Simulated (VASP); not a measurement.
A run of VASP 6.6.1 is set up as follows.

INCAR

```
ALGO = Normal ; EDIFF = 1E-6
ENCUT = 500 ; GGA = PS
GGA_COMPAT = False ; ISIF = 2
ISMEAR = 0 ; LASPH = True
LCHARG = True ; LELF = True
LREAL = False ; LVHAR = True
LWAVE = False ; NBANDS = 11
NELM = 120 ; PREC = Accurate
SIGMA = 0.1
```

Contents of KPOINTS:

```
k-points
0
Gamma
  12 12 12
```

The input POSCAR:

```
Ba
1.0
    4.0161306051      0.0000000000      0.0000000000
    0.0000000000      4.0161306051      0.0000000000
    0.0000000000      0.0000000000      4.0161306051
Ba
1
Direct
    0.0000000000      0.0000000000      0.0000000000
```

Potentials or basis: VASP PAW PBE potentials, release 64 (Ba_sv).

The run is started by

```console
$ cat potpaw_PBE.64/Ba_sv/POTCAR > POTCAR
$ mpirun -np 1 vasp_std > vasp.out
```

Estimate the band gap on the k mesh.

zero (bands 5 and 6 overlap by 0.09 eV).

What does it give for the pressure?

-0.9 GPa.

Caveat: the cell differs from its parent crystal (strained); the PAW data sets were made with another functional, which shifts forces and pressure a little; spin-orbit coupling is left out, which moves the levels of the heavy elements.

The PBEsol single point behind this took 44 s of wall time on one MPI rank of Intel Xeon (Emerald Rapids). The host was shared, so the time is rough.
